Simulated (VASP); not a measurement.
# Sn2Pb (Cmmm) in VASP: single point with PBE

Aim: the single point of Sn2Pb with PBE.

Everything below comes from runs of VASP 6.6.1. Logs are shortened: lines on timing, memory, paths and dates and some standing lists are left out, and cuts for length are marked.

### 1 The cell of the first run

The typed cell holds 3 atoms: a = 3.559 Å, b = 3.559 Å, c = 7.491 Å, α = 90.00°, β = 90.00°, γ = 89.98°.

The cell was generated, and may not be a known phase.

### 2 Single point, PBE

Contents of INCAR:

```
SYSTEM = Sn2Pb
PREC = Accurate ; ENCUT = 500
EDIFF = 1E-6 ; ISMEAR = 0
SIGMA = 0.2 ; LREAL = .FALSE.
LASPH = .TRUE. ; NELM = 120
ALGO = Normal ; ISIF = 2
LWAVE = .FALSE. ; LCHARG = .FALSE.
GGA = PE ; NBANDS = 28
GGA_COMPAT = .FALSE.
```

Contents of KPOINTS:

```
Automatic mesh
0
G
  5 5 3
  0 0 0
```

Contents of POSCAR:

```
Sn2Pb
1.0
    2.5171015976     -2.5164147081      0.0000000000
    2.5171015976      2.5164147081      0.0000000000
    0.0000000000      0.0000000000      7.4907611293
Sn Pb
2 1
Direct
    0.5000000000      0.5000000000      0.2964648499
    0.5000000000      0.5000000000      0.7035351501
    0.0000000000      0.0000000000      0.0000000000
```

Potentials or basis: VASP PAW PBE potentials, release 64 (Sn_d, Pb_d).

Started as:

```bash
> cat potpaw_PBE.64/Sn_d/POTCAR potpaw_PBE.64/Pb_d/POTCAR > POTCAR
> mpirun -np 1 vasp_std > vasp.out
```

OUTCAR:

```text
SYSTEM = Sn2Pb
   PREC = Accurate
   ENCUT = 500
   EDIFF = 1E-6
   ISMEAR = 0
   LREAL = .FALSE.
   LASPH = .TRUE.
   NELM = 120
   ISIF = 2
   GGA = PE

 ion  position               nearest neighbor table
   1  0.500  0.500  0.296-   2 3.05   3 3.36   3 3.36   3 3.36   3 3.36
   2  0.500  0.500  0.704-   1 3.05   3 3.36   3 3.36   3 3.36   3 3.36
   3  0.000  0.000  0.000-   1 3.36   2 3.36   1 3.36   2 3.36   1 3.36   2 3.36   1 3.36   2 3.36

  LATTYP: Found a base centered orthorhombic cell.
 ALAT       =     5.0328294162
 B/A-ratio  =     1.0002729636
 C/A-ratio  =     1.4883796985

  Lattice vectors:

 A1 = (  -2.5171015976,  -2.5164147081,   0.0000000000)
 A2 = (   2.5171015976,  -2.5164147081,   0.0000000000)
 A3 = (   0.0000000000,   0.0000000000,   7.4907611293)

Analysis of symmetry for initial positions (statically):
=====================================================================
 Subroutine PRICEL returns:
 Original cell was already a primitive cell.

 Routine SETGRP: Setting up the symmetry group for a
 base centered orthorhombic supercell.

 Subroutine GETGRP returns: Found  8 space group operations
 (whereof  8 operations were pure point group operations)
 out of a pool of  8 trial point group operations.

The static configuration has the point symmetry D_2h.

Analysis of symmetry for dynamics (positions and initial velocities):
=====================================================================
 Subroutine PRICEL returns:
 Original cell was already a primitive cell.

 Routine SETGRP: Setting up the symmetry group for a
 base centered orthorhombic supercell.

 Subroutine GETGRP returns: Found  8 space group operations
 (whereof  8 operations were pure point group operations)
 out of a pool of  8 trial point group operations.

The dynamic configuration has the point symmetry D_2h.

 Subroutine INISYM returns: Found  8 space group operations
 (whereof  8 operations are pure point group operations),
 and found     1 'primitive' translations

----------------------------------------------------------------------------------------

                                     Primitive cell

  volume of cell :      94.8940

  direct lattice vectors                    reciprocal lattice vectors
     2.517101598 -2.516414708  0.000000000     0.198641167 -0.198695389  0.000000000
     2.517101598  2.516414708  0.000000000     0.198641167  0.198695389  0.000000000
     0.000000000  0.000000000  7.490761129     0.000000000  0.000000000  0.133497783

  length of vectors
     3.559233546  3.559233546  7.490761129     0.280959376  0.280959376  0.133497783

  position of ions in fractional coordinates (direct lattice)
     0.500000000  0.500000000  0.296464850
     0.500000000  0.500000000  0.703535150
     0.000000000  0.000000000  0.000000000

  ion indices of the primitive-cell ions
   primitive index   ion index
                 1           1
                 2           2
                 3           3

----------------------------------------------------------------------------------------

 KPOINTS: Automatic mesh

Automatic generation of k-mesh.
 Grid dimensions read from file:
 generate k-points for:    5    5    3

 Generating k-lattice:

  Cartesian coordinates                     Fractional coordinates (reciprocal lattice)
     0.039728233 -0.039739078  0.000000000     0.200000000  0.000000000  0.000000000
     0.039728233  0.039739078  0.000000000     0.000000000  0.200000000  0.000000000
     0.000000000  0.000000000  0.044499261     0.000000000  0.000000000  0.333333333

  Length of vectors
     0.056191875  0.056191875  0.044499261

  Shift w.r.t. Gamma in fractional coordinates (k-lattice)
     0.000000000  0.000000000  0.000000000

 Subroutine IBZKPT returns following result:
 ===========================================

 Found     18 irreducible k-points:

 Following reciprocal coordinates:
            Coordinates               Weight
  0.000000  0.000000  0.000000      1.000000
  0.200000  0.000000  0.000000      4.000000
  0.400000  0.000000  0.000000      4.000000
  0.200000  0.200000  0.000000      2.000000
  0.400000  0.200000  0.000000      4.000000
 -0.400000  0.200000  0.000000      4.000000
[... 10 lines left out ...]
  0.400000  0.400000  0.333333      4.000000
 -0.400000  0.400000  0.333333      4.000000
   k-points           NKPTS =     18   k-points in BZ     NKDIM =     18   number of bands    NBANDS=     28
   number of dos      NEDOS =    301   number of ions     NIONS =      3
   total plane-waves  NPLWV =  43904
   dimension x,y,z NGX =    28 NGY =   28 NGZ =   56
   dimension x,y,z NGXF=    56 NGYF=   56 NGZF=  112
   ions per type =               2   1
   NGX,Y,Z   is equivalent  to a cutoff of  13.08, 13.08, 12.43 a.u.
   NGXF,Y,Z  is equivalent  to a cutoff of  26.16, 26.16, 24.86 a.u.
 SYSTEM =  Sn2Pb
   PREC   = accura    normal or accurate (medium, high low for compatibility)
   ISTART =      0    job   : 0-new  1-cont  2-samecut
   ICHARG =      2    charge: 1-file 2-atom 10-const
   ISPIN  =      1    spin polarized calculation?
   LNONCOLLINEAR =      F non collinear calculations
   LSORBIT =      F    spin-orbit coupling
   LASPH  =      T    aspherical Exc in radial PAW
   ENCUT  =  500.0 eV  36.75 Ry    6.06 a.u.   6.49  6.49 13.66*2*pi/ulx,y,z
   NELM   =    120;   NELMIN=  2; NELMDL= -5     # of ELM steps
   EDIFF  = 0.1E-05   stopping-criterion for ELM
   LREAL  =      F    real-space projection
   EDIFFG = 0.1E-04   stopping-criterion for IOM
   NSW    =      0    number of steps for IOM
   IBRION =     -1    ionic relax: 0-MD 1-quasi-New 2-CG
   NFREE  =      0    steps in history (QN), initial steepest desc. (CG)
   ISIF   =      2    stress and relaxation
   ISYM   =      2    0-nonsym 1-usesym 2-fastsym
   POTIM  = 0.5000    time-step for ionic-motion
   TEBEG  =    0.0;   TEEND  =   0.0 temperature during run
   PSTRESS=    0.0 pullay stress
   NELECT =      42.0000    total number of electrons
   NUPDOWN=      -1.0000    fix difference up-down
   EMIN   =  10.00;   EMAX   =-10.00  energy-range for DOS
   EFERMI =   0.00;   METHOD = LEGACY
   ISMEAR =     0;   SIGMA  =   0.20  broadening in eV -4-tet -1-fermi 0-gaus
   EFERMI_NEDOS =   21; number of points for ismear=-14 and -15
   IALGO  =     38    algorithm
   IMIX   =      4    mixing-type and parameters
     AMIX     =   0.40;   BMIX     =  1.00
     AMIX_MAG =   1.60;   BMIX_MAG =  1.00
  volume/ion in A,a.u.               =      31.63       213.46
  Fermi-wavevector in a.u.,A,eV,Ry     =   1.247608  2.357638 21.177832  1.556527
  Thomas-Fermi vector in A             =   2.381733
   LORBIT       =      0    0 simple, 1 ext, 2 COOP (PROOUT), +10 PAW based schemes
   GGA     = PE    functional components
   LHFCALC =     F    Hartree Fock is set to
   AEXX    =    0.0000 exact exchange contribution
   IVDW    =     0    specifies the selected vdW correction
   LEPSILON=     F    determine dielectric tensor
   LRPA    =     F    only Hartree local field effects (RPA)
 non-spin polarized calculation
 Gauss-broadening in eV      SIGMA  =   0.20
  energy-cutoff  :      500.00
  volume of cell :       94.89
 maximum number of plane-waves:      2441
 NGX is ok and might be reduce to    28

 number of electron      42.0000026 magnetization

 Free energy of the ion-electron system (eV)
  ---------------------------------------------------
  ext. energy  EPLUGINS =         0.00000000
  ---------------------------------------------------
  free energy    TOTEN  =       -10.81100967 eV

  energy without entropy =      -10.79190451  energy(sigma->0) =      -10.80145709

 E-fermi :   6.6332     XC(G=0):  -9.6751

 val. band max:        6.2165384098   @ k =   0.4000   0.0000   0.3333
 cond. band min:       6.6917736752   @ k =   0.0000   0.0000   0.0000
 fundamental gap:      0.4752352654
 Fermi energy:         6.6332047594

 k-point     1 :       0.0000    0.0000    0.0000
  band No.  band energies     occupation
      1     -15.0515      2.00000
      2     -15.0180      2.00000
      3     -15.0090      2.00000
      4     -14.9565      2.00000
      5     -14.9565      2.00000
      6     -14.9295      2.00000
[... 20 lines left out ...]
     27      12.0527      0.00000
     28      12.3155      0.00000

 k-point     2 :       0.2000    0.0000    0.0000
  band No.  band energies     occupation
      1     -15.0461      2.00000
      2     -14.9934      2.00000
      3     -14.9892      2.00000
      4     -14.9686      2.00000
      5     -14.9560      2.00000
      6     -14.9379      2.00000
[... 20 lines left out ...]
     27      12.3526      0.00000
     28      13.0597      0.00000

 k-point     3 :       0.4000    0.0000    0.0000
  band No.  band energies     occupation
      1     -15.0417      2.00000
      2     -14.9879      2.00000
      3     -14.9634      2.00000
      4     -14.9552      2.00000
      5     -14.9513      2.00000
      6     -14.9492      2.00000
[... 20 lines left out ...]
     27      11.9364      0.00000
     28      13.1832      0.00000

 k-point     4 :       0.2000    0.2000    0.0000
  band No.  band energies     occupation
      1     -15.0360      2.00000
      2     -14.9735      2.00000
      3     -14.9685      2.00000
      4     -14.9665      2.00000
      5     -14.9662      2.00000
      6     -14.9473      2.00000
[... 20 lines left out ...]
     27      13.7236      0.00000
     28      13.8062      0.00000

 k-point     5 :       0.4000    0.2000    0.0000
  band No.  band energies     occupation
      1     -15.0277      2.00000
      2     -14.9860      2.00000
      3     -14.9657      2.00000
      4     -14.9624      2.00000
      5     -14.9559      2.00000
      6     -14.9357      2.00000
[... 20 lines left out ...]
     27      11.5948      0.00000
     28      12.8752      0.00000

 k-point     6 :      -0.4000    0.2000    0.0000
  band No.  band energies     occupation
      1     -15.0277      2.00000
      2     -14.9860      2.00000
      3     -14.9657      2.00000
      4     -14.9624      2.00000
      5     -14.9559      2.00000
      6     -14.9357      2.00000
[... 277 lines left out ...]
      5     -14.9558      2.00000
      6     -14.9358      2.00000
[... 20 lines left out ...]
     27      12.3114      0.00000
     28      12.5435      0.00000

 k-point    16 :      -0.2000    0.2000    0.3333
  band No.  band energies     occupation
      1     -15.0322      2.00000
      2     -14.9733      2.00000
      3     -14.9667      2.00000
      4     -14.9664      2.00000
      5     -14.9663      2.00000
      6     -14.9473      2.00000
[... 20 lines left out ...]
     27      12.9696      0.00000
     28      14.4215      0.00000

 k-point    17 :       0.4000    0.4000    0.3333
  band No.  band energies     occupation
      1     -15.0089      2.00000
      2     -14.9829      2.00000
      3     -14.9828      2.00000
      4     -14.9793      2.00000
      5     -14.9725      2.00000
      6     -14.9209      2.00000
[... 20 lines left out ...]
     27      10.2537      0.00000
     28      11.7845      0.00000

 k-point    18 :      -0.4000    0.4000    0.3333
  band No.  band energies     occupation
      1     -15.0089      2.00000
      2     -14.9829      2.00000
      3     -14.9828      2.00000
      4     -14.9793      2.00000
      5     -14.9725      2.00000
      6     -14.9208      2.00000
[... 20 lines left out ...]
     27      10.2537      0.00000
     28      11.7850      0.00000

------------------------ aborting loop because EDIFF is reached ----------------------------------------

  FORCE on cell =-STRESS in cart. coord.  units (eV):
  Direction    XX          YY          ZZ          XY          YZ          ZX
  --------------------------------------------------------------------------------------
  -------------------------------------------------------------------------------------
  Total       -0.2129997     -0.2056546      0.1186593      0.0000000      0.0000000      0.0000000
  in kB       -3.5962567     -3.4722425      2.0034259      0.0000000      0.0000000      0.0000000
  external PRESSURE =      -1.6883577 kB  Pullay stress =       0.0000000 kB

 VOLUME and BASIS-vectors are now :
 -----------------------------------------------------------------------------
  energy-cutoff  :      500.00
  volume of cell :       94.89
      direct lattice vectors                 reciprocal lattice vectors
     2.517101598 -2.516414708  0.000000000     0.198641167 -0.198695389  0.000000000
     2.517101598  2.516414708  0.000000000     0.198641167  0.198695389  0.000000000
     0.000000000  0.000000000  7.490761129     0.000000000  0.000000000  0.133497783

 POSITION                                       TOTAL-FORCE (eV/Angst)
 -----------------------------------------------------------------------------------
      2.51710      0.00000      2.22075         0.000000      0.000000     -0.014082
      2.51710      0.00000      5.27001        -0.000000      0.000000      0.014082
      0.00000      0.00000      0.00000        -0.000000      0.000000      0.000000
 -----------------------------------------------------------------------------------
    total drift:                                0.000000      0.000000     -0.000000

  FREE ENERGIE OF THE ION-ELECTRON SYSTEM (eV)
  ---------------------------------------------------
  free  energy   TOTEN  =       -10.8110096654 eV

  energy  without entropy=      -10.7919045118  energy(sigma->0) =      -10.80145709
```

Wall time 42 s (1 thread of Intel Xeon 8481C, shared host); peak memory 0.21 GiB.

What came out:

- Free energy: -10.8110 eV
- Pressure: -0.2 GPa
- Largest force: 0.014 eV/Å
- Band gap on the k mesh: zero (bands 21 and 22 overlap by 3.11 eV)

Forces on the atoms (eV/Å):
```
Sn   0.000  0.000 -0.014
Sn   0.000  0.000  0.014
Pb   0.000  0.000  0.000
```

Stress tensor (GPa, compression positive):
```
-0.36  0.00  0.00
 0.00 -0.35  0.00
 0.00  0.00  0.20
```

Caveat: spin-orbit coupling is left out, which moves the levels of the heavy elements.

The gap in the log of VASP goes by the Fermi energy; the results here count the filled bands.